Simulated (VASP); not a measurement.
Cd4O3, 7 atoms in the cell. The structure is cubic, space group Pm-3m (No. 221). The conventional cell has a = 4.774 Å, b = 4.774 Å, c = 4.774 Å, α = 90.00°, β = 90.00°, γ = 90.00°. Cd (site symmetry m-3m) has 6 O at 2.39 Å within 3.2 Å. Within 3.2 Å of Cd (site symmetry 4/mmm) lie 4 O at 2.39 Å. Within 3.2 Å of O (site symmetry 4/mmm) lie 6 Cd at 2.39 Å. The cell was generated, and may not be a known phase.

```yaml
Program: VASP 6.6.1
Task: single point
Functional: PBE
Potentials_or_basis: VASP PAW PBE potentials, release 64 (Cd, O)
Cutoff: 600 eV
k_mesh: 4 × 4 × 4
Occupations: gaussian, width 0.2 eV
Spin: no spin polarisation
Dipole_correction: no
Further_INCAR_settings: ALGO = Normal; EDIFF = 1e-06; NBANDS = 42
```

Potentials or basis: VASP PAW PBE potentials, release 64 (Cd, O).

Run with:

```sh
$ cat potpaw_PBE.64/Cd/POTCAR potpaw_PBE.64/O/POTCAR > POTCAR
$ mpirun -np 1 vasp_std > vasp.out
```

Hardware: 1 thread of Intel(R) Xeon(R) Processor (Emerald Rapids), with other jobs on the host.

**Question.** How long does it take, and how much memory?

**Answer.** It took 37 s on 1 thread of Intel(R) Xeon(R) Processor (Emerald Rapids), with other jobs on the host, peak memory 0.25 GiB. Counts: scf iterations 14, k points 10.
